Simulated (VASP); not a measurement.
# MnAs (P6_3/mmc) in VASP: further runs

Runs on MnAs. Level: PBEsol. Tasks: single point.

Everything below comes from runs of VASP 6.6.1. Logs are shortened: lines on timing, memory, paths and dates and some standing lists are left out, and cuts for length are marked.

## 1. The cell of the first run

It takes space group P6_3/mmc (No. 194, hexagonal). Conventional cell: a = 3.710 Å, b = 3.710 Å, c = 5.691 Å, α = 90.00°, β = 90.00°, γ = 120.00°. As (site symmetry -6m2) has 6 Mn at 2.57 Å within 3.4 Å. Within 3.4 Å of Mn (site symmetry -3m) lie 6 As at 2.57 Å and 2 Mn at 2.85 Å.

## 2. Single point, PBEsol

INCAR

```
SYSTEM = MnAs
ALGO = Normal
EDIFF = 1E-6
ENCUT = 520
GGA = PS
ISIF = 2
ISMEAR = -1
LASPH = .TRUE.
LCHARG = .TRUE.
LELF = .TRUE.
LREAL = .FALSE.
LVHAR = .TRUE.
LWAVE = .FALSE.
NBANDS = 26
NELM = 100
PREC = Accurate
SIGMA = 0.05
```

KPOINTS

```
k-points
0
G
  8 8 5
  0 0 0
```

POSCAR

```
MnAs
1.0
    3.7100000000      0.0000000000      0.0000000000
   -1.8550000000      3.2129542480      0.0000000000
    0.0000000000      0.0000000000      5.6910000000
As Mn
2 2
Direct
    0.6666666667      0.3333333333      0.7500000000
    0.3333333333      0.6666666667      0.2500000000
    0.0000000000      0.0000000000      0.5000000000
    0.0000000000      0.0000000000      0.0000000000
```

Potentials or basis: VASP PAW PBE potentials, release 64 (As, Mn_pv).

Command:

```
$ cat potpaw_PBE.64/As/POTCAR potpaw_PBE.64/Mn_pv/POTCAR > POTCAR
$ mpirun -np 1 vasp_std > vasp.out
```

OUTCAR:

```text
SYSTEM = MnAs
   EDIFF = 1E-6
   ENCUT = 520
   GGA = PS
   ISIF = 2
   ISMEAR = -1
   LASPH = .TRUE.
   LREAL = .FALSE.
   NELM = 100
   PREC = Accurate

 ion  position               nearest neighbor table
   1  0.667  0.333  0.750-   3 2.57   4 2.57   3 2.57   4 2.57   3 2.57   4 2.57
   2  0.333  0.667  0.250-   3 2.57   4 2.57   3 2.57   4 2.57   3 2.57   4 2.57
   3  0.000  0.000  0.500-   1 2.57   2 2.57   2 2.57   1 2.57   1 2.57   2 2.57   4 2.85   4 2.85

   4  0.000  0.000  0.000-   1 2.57   2 2.57   2 2.57   1 2.57   1 2.57   2 2.57   3 2.85   3 2.85

  LATTYP: Found a hexagonal cell.
 ALAT       =     3.7100000000
 C/A-ratio  =     1.5339622642

  Lattice vectors:

 A1 = (   3.7100000000,   0.0000000000,   0.0000000000)
 A2 = (  -1.8550000000,   3.2129542480,   0.0000000000)
 A3 = (   0.0000000000,   0.0000000000,   5.6910000000)

Analysis of symmetry for initial positions (statically):
=====================================================================
 Subroutine PRICEL returns:
 Original cell was already a primitive cell.

 Routine SETGRP: Setting up the symmetry group for a
 hexagonal supercell.

 Subroutine GETGRP returns: Found 24 space group operations
 (whereof 12 operations were pure point group operations)
 out of a pool of 24 trial point group operations.

The static configuration has the point symmetry D_3d.
 The point group associated with its full space group is D_6h.

Analysis of symmetry for dynamics (positions and initial velocities):
=====================================================================
 Subroutine PRICEL returns:
 Original cell was already a primitive cell.

 Routine SETGRP: Setting up the symmetry group for a
 hexagonal supercell.

 Subroutine GETGRP returns: Found 24 space group operations
 (whereof 12 operations were pure point group operations)
 out of a pool of 24 trial point group operations.

The dynamic configuration has the point symmetry D_3d.
 The point group associated with its full space group is D_6h.

 Subroutine INISYM returns: Found 24 space group operations
 (whereof 12 operations are pure point group operations),
 and found     1 'primitive' translations

----------------------------------------------------------------------------------------

                                     Primitive cell

  volume of cell :      67.8371

  direct lattice vectors                    reciprocal lattice vectors
     3.710000000  0.000000000  0.000000000     0.269541779  0.155620019  0.000000000
    -1.855000000  3.212954248  0.000000000     0.000000000  0.311240037  0.000000000
     0.000000000  0.000000000  5.691000000     0.000000000  0.000000000  0.175716043

  length of vectors
     3.710000000  3.710000000  5.691000000     0.311240037  0.311240037  0.175716043

  position of ions in fractional coordinates (direct lattice)
     0.666666667  0.333333333  0.750000000
     0.333333333  0.666666667  0.250000000
     0.000000000  0.000000000  0.500000000
     0.000000000  0.000000000  0.000000000

  ion indices of the primitive-cell ions
   primitive index   ion index
                 1           1
                 2           2
                 3           3
                 4           4

----------------------------------------------------------------------------------------

 KPOINTS: k-points

Automatic generation of k-mesh.
 Grid dimensions read from file:
 generate k-points for:    8    8    5

 Generating k-lattice:

  Cartesian coordinates                     Fractional coordinates (reciprocal lattice)
     0.033692722  0.019452502  0.000000000     0.125000000 -0.000000000  0.000000000
     0.000000000  0.038905005  0.000000000     0.000000000  0.125000000  0.000000000
     0.000000000  0.000000000  0.035143209     0.000000000  0.000000000  0.200000000

  Length of vectors
     0.038905005  0.038905005  0.035143209

  Shift w.r.t. Gamma in fractional coordinates (k-lattice)
     0.000000000  0.000000000  0.000000000

 Subroutine IBZKPT returns following result:
 ===========================================

 Found     30 irreducible k-points:

 Following reciprocal coordinates:
            Coordinates               Weight
  0.000000  0.000000  0.000000      1.000000
  0.125000  0.000000  0.000000      6.000000
  0.250000  0.000000  0.000000      6.000000
  0.375000  0.000000  0.000000      6.000000
  0.500000  0.000000  0.000000      3.000000
  0.125000  0.125000  0.000000      6.000000
[... 16 lines left out ...]
  0.250000  0.000000  0.400000     12.000000
  0.375000  0.000000  0.400000     12.000000
 [... further k-points ...]
   k-points           NKPTS =     30   k-points in BZ     NKDIM =     30   number of bands    NBANDS=     26
   number of dos      NEDOS =    301   number of ions     NIONS =      4
   total plane-waves  NPLWV =  32928
   dimension x,y,z NGX =    28 NGY =   28 NGZ =   42
   dimension x,y,z NGXF=    56 NGYF=   56 NGZF=   84
   ions per type =               2   2
   NGX,Y,Z   is equivalent  to a cutoff of  12.55, 12.55, 12.27 a.u.
   NGXF,Y,Z  is equivalent  to a cutoff of  25.09, 25.09, 24.54 a.u.
 SYSTEM =  MnAs
   PREC   = accura    normal or accurate (medium, high low for compatibility)
   ISTART =      0    job   : 0-new  1-cont  2-samecut
   ICHARG =      2    charge: 1-file 2-atom 10-const
   ISPIN  =      1    spin polarized calculation?
   LNONCOLLINEAR =      F non collinear calculations
   LSORBIT =      F    spin-orbit coupling
   LASPH  =      T    aspherical Exc in radial PAW
   ENCUT  =  520.0 eV  38.22 Ry    6.18 a.u.   6.90  6.90 10.58*2*pi/ulx,y,z
   NELM   =    100;   NELMIN=  2; NELMDL= -5     # of ELM steps
   EDIFF  = 0.1E-05   stopping-criterion for ELM
   LREAL  =      F    real-space projection
   EDIFFG = 0.1E-04   stopping-criterion for IOM
   NSW    =      0    number of steps for IOM
   IBRION =     -1    ionic relax: 0-MD 1-quasi-New 2-CG
   NFREE  =      0    steps in history (QN), initial steepest desc. (CG)
   ISIF   =      2    stress and relaxation
   ISYM   =      2    0-nonsym 1-usesym 2-fastsym
   POTIM  = 0.5000    time-step for ionic-motion
   TEBEG  =    0.0;   TEEND  =   0.0 temperature during run
   PSTRESS=    0.0 pullay stress
   NELECT =      36.0000    total number of electrons
   NUPDOWN=      -1.0000    fix difference up-down
   EMIN   =  10.00;   EMAX   =-10.00  energy-range for DOS
   EFERMI =   0.00;   METHOD = LEGACY
   ISMEAR =    -1;   SIGMA  =   0.05  broadening in eV -4-tet -1-fermi 0-gaus
   EFERMI_NEDOS =   21; number of points for ismear=-14 and -15
   IALGO  =     38    algorithm
   IMIX   =      4    mixing-type and parameters
     AMIX     =   0.40;   BMIX     =  1.00
     AMIX_MAG =   1.60;   BMIX_MAG =  1.00
  volume/ion in A,a.u.               =      16.96       114.45
  Fermi-wavevector in a.u.,A,eV,Ry     =   1.325419  2.504679 23.901852  1.756737
  Thomas-Fermi vector in A             =   2.454882
   LORBIT       =      0    0 simple, 1 ext, 2 COOP (PROOUT), +10 PAW based schemes
   GGA     = PS    functional components
   LHFCALC =     F    Hartree Fock is set to
   AEXX    =    0.0000 exact exchange contribution
   IVDW    =     0    specifies the selected vdW correction
   LEPSILON=     F    determine dielectric tensor
   LRPA    =     F    only Hartree local field effects (RPA)
 non-spin polarized calculation
  energy-cutoff  :      520.00
  volume of cell :       67.84
 maximum number of plane-waves:      1844
 NGX is ok and might be reduce to    28
   NGX = 13   NGY = 13   NGZ = 21

 number of electron      35.9999984 magnetization

 Free energy of the ion-electron system (eV)
  ---------------------------------------------------
  ext. energy  EPLUGINS =         0.00000000
  ---------------------------------------------------
  free energy    TOTEN  =       -28.76417844 eV

  energy without entropy =      -28.67433466  energy(sigma->0) =      -28.71925655

 E-fermi :   6.1644     XC(G=0): -11.3469

 val. band max:        6.1621202498   @ k =   0.3750   0.1250   0.4000
 cond. band min:       6.1682404432   @ k =   0.3750   0.2500   0.0000
 fundamental gap:      0.0061201935
 Fermi energy:         6.1644346681

 k-point     1 :       0.0000    0.0000    0.0000
  band No.  band energies     occupation
      1     -41.5683      2.00000
      2     -41.4639      2.00000
      3     -41.3610      2.00000
      4     -41.3610      2.00000
      5     -41.3506      2.00000
      6     -41.3505      2.00000
[... 18 lines left out ...]
     25      10.4135      0.00000
     26      11.8436      0.00000

 k-point     2 :       0.1250    0.0000    0.0000
  band No.  band energies     occupation
      1     -41.5681      2.00000
      2     -41.4638      2.00000
      3     -41.3622      2.00000
      4     -41.3614      2.00000
      5     -41.3516      2.00000
      6     -41.3508      2.00000
[... 18 lines left out ...]
     25      11.5702      0.00000
     26      12.9220      0.00000

 k-point     3 :       0.2500    0.0000    0.0000
  band No.  band energies     occupation
      1     -41.5675      2.00000
      2     -41.4635      2.00000
      3     -41.3651      2.00000
      4     -41.3621      2.00000
      5     -41.3541      2.00000
      6     -41.3514      2.00000
[... 18 lines left out ...]
     25      11.6989      0.00000
     26      13.1248      0.00000

 k-point     4 :       0.3750    0.0000    0.0000
  band No.  band energies     occupation
      1     -41.5670      2.00000
      2     -41.4632      2.00000
      3     -41.3680      2.00000
      4     -41.3629      2.00000
      5     -41.3565      2.00000
      6     -41.3519      2.00000
[... 18 lines left out ...]
     25      11.5008      0.00000
     26      12.3383      0.00000

 k-point     5 :       0.5000    0.0000    0.0000
  band No.  band energies     occupation
      1     -41.5667      2.00000
      2     -41.4631      2.00000
      3     -41.3692      2.00000
      4     -41.3632      2.00000
      5     -41.3576      2.00000
      6     -41.3522      2.00000
[... 18 lines left out ...]
     25      11.4041      0.00000
     26      11.9797      0.00000

 k-point     6 :       0.1250    0.1250    0.0000
  band No.  band energies     occupation
      1     -41.5677      2.00000
      2     -41.4636      2.00000
      3     -41.3641      2.00000
      4     -41.3620      2.00000
      5     -41.3532      2.00000
      6     -41.3513      2.00000
[... 427 lines left out ...]
 k-point    21 :       0.0000    0.0000    0.4000
  band No.  band energies     occupation
      1     -41.5324      2.00000
      2     -41.5001      2.00000
      3     -41.3574      2.00000
      4     -41.3574      2.00000
      5     -41.3542      2.00000
      6     -41.3542      2.00000
[... 18 lines left out ...]
     25      11.7334      0.00000
     26      12.7442      0.00000

 k-point    22 :       0.1250    0.0000    0.4000
  band No.  band energies     occupation
      1     -41.5322      2.00000
      2     -41.5000      2.00000
      3     -41.3585      2.00000
      4     -41.3577      2.00000
      5     -41.3553      2.00000
      6     -41.3544      2.00000
[... 18 lines left out ...]
     25      12.4787      0.00000
     26      13.1645      0.00000

 k-point    23 :       0.2500    0.0000    0.4000
  band No.  band energies     occupation
      1     -41.5317      2.00000
      2     -41.4996      2.00000
      3     -41.3613      2.00000
      4     -41.3584      2.00000
      5     -41.3579      2.00000
      6     -41.3551      2.00000
[... 18 lines left out ...]
     25      11.8954      0.00000
     26      12.1322      0.00000

 k-point    24 :       0.3750    0.0000    0.4000
  band No.  band energies     occupation
      1     -41.5313      2.00000
      2     -41.4992      2.00000
      3     -41.3640      2.00000
      4     -41.3605      2.00000
      5     -41.3591      2.00000
      6     -41.3557      2.00000
[... 18 lines left out ...]
     25      10.8037      0.00000
     26      11.6689      0.00000

 [... further k-points ...]

------------------------ aborting loop because EDIFF is reached ----------------------------------------

  FORCE on cell =-STRESS in cart. coord.  units (eV):
  Direction    XX          YY          ZZ          XY          YZ          ZX
  --------------------------------------------------------------------------------------
  -------------------------------------------------------------------------------------
  Total       -9.7746296     -9.7746296    -11.0207904      0.0000000     -0.0000000      0.0000000
  in kB     -230.8574302   -230.8574302   -260.2892848      0.0000000     -0.0000000      0.0000000
  external PRESSURE =    -240.6680484 kB  Pullay stress =       0.0000000 kB

 VOLUME and BASIS-vectors are now :
 -----------------------------------------------------------------------------
  energy-cutoff  :      520.00
  volume of cell :       67.84
      direct lattice vectors                 reciprocal lattice vectors
     3.710000000  0.000000000  0.000000000     0.269541779  0.155620019  0.000000000
    -1.855000000  3.212954248  0.000000000     0.000000000  0.311240037  0.000000000
     0.000000000  0.000000000  5.691000000     0.000000000  0.000000000  0.175716043

 POSITION                                       TOTAL-FORCE (eV/Angst)
 -----------------------------------------------------------------------------------
      1.85500      1.07098      4.26825        -0.000000     -0.000000      0.000000
     -0.00000      2.14197      1.42275         0.000000      0.000000      0.000000
      0.00000      0.00000      2.84550         0.000000      0.000000      0.000000
      0.00000      0.00000      0.00000         0.000000      0.000000      0.000000
 -----------------------------------------------------------------------------------
    total drift:                               -0.000000      0.000000     -0.000000

  FREE ENERGIE OF THE ION-ELECTRON SYSTEM (eV)
  ---------------------------------------------------
  free  energy   TOTEN  =       -28.7641784424 eV

  energy  without entropy=      -28.6743346612  energy(sigma->0) =      -28.71925655
```

It took 41 s on 1 thread of AMD EPYC 7R13 (Zen 3), shared host; peak memory 0.17 GiB.

Results:

* Free energy: -28.7642 eV
* Pressure: -24.1 GPa
* Band gap on the k mesh: zero (bands 18 and 19 overlap by 0.31 eV)

Caveat: the cell stands under tension; the PAW data sets were made with another functional, which shifts forces and pressure a little; the run has no spin polarisation. Spin polarisation is off, so any magnetic state and its effect on volume and gap are missing.

## 3. Single point, PBEsol, collinear spin, ferromagnetic start

INCAR

```
SYSTEM = MnAs
  ALGO = Normal
  EDIFF = 1E-6
  ENCUT = 520
  GGA = PS
  ISIF = 2
  ISMEAR = -1
  ISPIN = 2
  LASPH = .TRUE.
  LCHARG = .FALSE.
  LMAXMIX = 4
  LORBIT = 11
  LREAL = .FALSE.
  LWAVE = .FALSE.
  MAGMOM = 0 0 5.5 5.5
  NBANDS = 30
  NELM = 150
  PREC = Accurate
  SIGMA = 0.05
```

KPOINTS is that of step 2.

POSCAR is that of step 2.

Potentials or basis: VASP PAW PBE potentials, release 64 (As, Mn_pv).

Command:

```
$ cat potpaw_PBE.64/As/POTCAR potpaw_PBE.64/Mn_pv/POTCAR > POTCAR
$ mpirun -np 1 vasp_std > vasp.out
```

Wall time 93 s (1 thread of AMD EPYC 7R13 (Zen 3), shared host); peak memory 0.22 GiB.

It converged, with:

```
Free energy                                           : -30.2563 eV
Pressure                                              : -8.5 GPa
Net moment                                            : 6.22 μB per cell
Site moments                                          : As -0.12; Mn +3.16 μB
Valence electrons inside the program's atomic spheres : As 2.78; Mn 11.58
```

Stress tensor (GPa, compression positive):
```
 -7.54   0.00   0.00
  0.00  -7.54   0.00
  0.00   0.00 -10.46
```

Levels at points of the mesh, in eV from the Fermi level:
Spin up:
```
           k point  band 18  band 19  band 20  band 21  band 22  band 23  band 24  band 25
(0.00, 0.00, 0.00)    -1.81    -0.44     0.57     0.57     1.50     2.87     2.87     3.76
(0.50, 0.00, 0.00)    -2.09    -2.06    -1.85    -1.59    -0.54     1.07     3.16     4.69
```
Spin down:
```tsv
k point	band 13	band 14	band 15	band 16	band 17	band 18
(0.00, 0.00, 0.00)	-0.17	-0.17	0.00	0.00	0.57	0.57
(0.50, 0.00, 0.00)	-2.69	-2.01	-1.33	0.66	0.71	0.76
```

Caveat: the cell stands under tension; the PAW data sets were made with another functional, which shifts forces and pressure a little; the run started ferromagnetic, and an antiferromagnetic order may lie lower in energy.

(Continued in part 2 of 2.)

The gap in the log of VASP goes by the Fermi energy; the results here count the filled bands.